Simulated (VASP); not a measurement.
# LiCd16Se16 (a cell with a defect) in VASP: a series of runs, part 2 of 2

VASP 6.6.1. The steps go on from the part before.

## 4. Single point, PBE

Input file INCAR:

```
  PREC = Accurate
  ENCUT = 520
  EDIFF = 1E-6
  ISMEAR = -1
  SIGMA = 0.01
  LREAL = Auto
  LASPH = True
  NELM = 100
  ALGO = Normal
  ISIF = 2
  LWAVE = False
  LCHARG = False
  GGA = PE
  NBANDS = 168
  NELECT = 290.0
  LUSENCCL = False
```

Input file KPOINTS:

```
Automatic mesh
0
Gamma
  2 2 2
  0.5 0.5 0.5
```

Input file POSCAR:

```
LiCd16Se16
1.0
    8.6804733300      0.0000000000      0.0000000000
   -4.3402366600      7.5175104200      0.0000000000
    0.0000000000      0.0000000000     14.1556764200
Cd Se Li
16 16 1
Direct
    0.3377396300      0.1640457000      0.2502880700
    0.1626040100      0.3349512800      0.5006653400
    0.3426836200      0.1644738800      0.7456996800
    0.1654633200      0.3445780800      1.0064710800
    0.3374552800      0.6630188400      0.2550407200
    0.1643466000      0.8363362800      0.4993314300
    0.3384029700      0.6617272300      0.7479855600
    0.1701385400      0.8305741400      1.0068205800
    0.8362189600      0.1647838000      0.2510044600
    0.6628493700      0.3374051000      0.4913713200
    0.8282535700      0.1714741300      0.7445387900
    0.6601260700      0.3401734000      0.9992817700
    0.8365770900      0.6631378200      0.2503118500
    0.6656068700      0.8375103700      0.5007373000
    0.8358955600      0.6571792600      0.7456857500
    0.6559322100      0.8345640800      1.0066512800
    0.3290139900      0.1672971900      0.4388174400
    0.1691497700      0.3327334400      0.1921398500
    0.3231292700      0.1631598100      0.9377381700
    0.1651768100      0.3271242100      0.6918215500
    0.3329229300      0.6679250000      0.4435297000
    0.1700906600      0.8308384800      0.1924036700
    0.3331846400      0.6676433900      0.9373023800
    0.1695190800      0.8310995100      0.6898816000
    0.8321039800      0.1683571600      0.4396416400
    0.6688080200      0.3323437300      0.1866399200
    0.8329367000      0.1673324000      0.9376489700
    0.6658131700      0.3343356900      0.6826417200
    0.8335342100      0.6715886500      0.4388759000
    0.6682069700      0.8319883600      0.1922432400
    0.8378910700      0.6775812600      0.9378584800
    0.6733198700      0.8348413800      0.6918628200
   -0.0062568100      0.0061627300     -0.1345160800
```

Potentials or basis: VASP PAW PBE potentials, release 64 (Cd, Se, Li_sv).

Launch:

```console
> cat potpaw_PBE.64/Cd/POTCAR potpaw_PBE.64/Se/POTCAR potpaw_PBE.64/Li_sv/POTCAR > POTCAR
> mpirun -np 1 vasp_std > vasp.out
```

OUTCAR:

```text
PREC = Accurate
   ENCUT = 520
   EDIFF = 1E-6
   ISMEAR = -1
   LREAL = Auto
   LASPH = True
   NELM = 100
   ISIF = 2
   GGA = PE
   NELECT = 290.0

 ion  position               nearest neighbor table
   1  0.338  0.164  0.250-  22 2.64  26 2.65  18 2.67  17 2.67
   2  0.163  0.335  0.501-  25 2.63  21 2.63  17 2.66  20 2.71
   3  0.343  0.164  0.746-  28 2.59  24 2.63  20 2.67  19 2.72  33 3.13
[... 2197 lines left out ...]
  -------------------------------------------------------------------------------------
  Total        5.0530848      6.1798797      3.1473606      0.9584963      0.0956762     -0.0069170
  in kB        8.7643376     10.7187102      5.4589486      1.6624667      0.1659458     -0.0119971
  external PRESSURE =       8.3139988 kB  Pullay stress =       0.0000000 kB

 VOLUME and BASIS-vectors are now :
 -----------------------------------------------------------------------------
  energy-cutoff  :      520.00
  volume of cell :      923.74
      direct lattice vectors                 reciprocal lattice vectors
     8.680473330  0.000000000  0.000000000     0.115201091  0.066511381 -0.000000000
    -4.340236660  7.517510420  0.000000000     0.000000000  0.133022762  0.000000000
     0.000000000  0.000000000 14.155676420     0.000000000 -0.000000000  0.070643039

 POSITION                                       TOTAL-FORCE (eV/Angst)
 -----------------------------------------------------------------------------------
      2.21974      1.23322      3.54300        -0.083608      0.049008      0.064592
     -0.04229      2.51800      7.08726         0.080324     -0.040684      0.092241
      2.26080      1.23643     10.55588        -0.086036      0.055013      0.096430
     -0.05925      2.59037      0.09160         0.081534     -0.030939      0.079340
      0.05161      4.98425      3.61027        -0.078866      0.056128      0.076828
     -2.20329      6.28717      7.06837         0.079793     -0.039995      0.080251
[... 25 lines left out ...]
      2.22133      6.27593      9.79379         0.064238     -0.035143     -0.091549
      8.59941      0.04633     12.25151         0.040608     -0.021596      0.031729
 -----------------------------------------------------------------------------------
    total drift:                                0.030389     -0.020586      0.004005

  FREE ENERGIE OF THE ION-ELECTRON SYSTEM (eV)
  ---------------------------------------------------
  free  energy   TOTEN  =       -92.3987994355 eV

  energy  without entropy=      -92.3987994355  energy(sigma->0) =      -92.39879944
```

stdout:

```text
Offloading initialized ...    1 GPUs detected
 POSCAR found type information on POSCAR CdSeLi
 POSCAR found :  3 types and      33 ions
 scaLAPACK will be used selectively (only on CPU)
 LDA part: xc-table for (Slater+PW92), standard interpolation
 POSCAR, INCAR and KPOINTS ok, starting setup
 FFT: planning ... GRIDC
 FFT: planning ... GRID_SOFT
 FFT: planning ... GRID
 WAVECAR not read
 entering main loop
 the old and the new charge density differ
 old charge density:   291.00000 new  290.00000
    0.234E+01
```

Run time: 3.4 min. Hardware: 1 × NVIDIA H100 80GB with 1 thread of AMD EPYC 7R13 (Zen 3), shared host; peak memory 2.5 GiB.

What came out:

- Free energy: -92.3988 eV
- Largest force: 0.147 eV/Å

Forces on the atoms (eV/Å):
```
Cd  -0.084  0.049  0.065
Cd   0.080 -0.041  0.092
Cd  -0.086  0.055  0.096
Cd   0.082 -0.031  0.079
Cd  -0.079  0.056  0.077
Cd   0.080 -0.040  0.080
Cd  -0.080  0.054  0.081
Cd   0.070 -0.031  0.057
Cd  -0.064  0.044  0.067
Cd   0.081 -0.037  0.071
Cd  -0.072  0.049  0.069
Cd   0.104 -0.054  0.089
Cd  -0.076  0.058  0.066
Cd   0.079 -0.034  0.091
Cd  -0.084  0.061  0.102
Cd   0.072 -0.045  0.076
Se  -0.057  0.040 -0.074
Se   0.054 -0.042 -0.071
Se  -0.086  0.038 -0.081
Se   0.058 -0.045 -0.094
Se  -0.062  0.024 -0.083
Se   0.071 -0.050 -0.040
Se  -0.054  0.023 -0.078
Se   0.062 -0.047 -0.073
Se  -0.066  0.029 -0.086
Se   0.050 -0.037 -0.091
Se  -0.061  0.029 -0.074
Se   0.058 -0.041 -0.122
Se  -0.061  0.023 -0.074
Se   0.055 -0.038 -0.066
Se  -0.088  0.037 -0.090
Se   0.064 -0.035 -0.092
Li   0.041 -0.022  0.032
```

Caveat: the cell carries a net charge on a neutralising background, which shifts energy and pressure; the cell is charged against a uniform background, so pressure and absolute levels hang on convention; the cutoff is under 1.25 times the usual one of these potentials, so pressure, stress and relaxed cells hold a basis-set (Pulay) error.
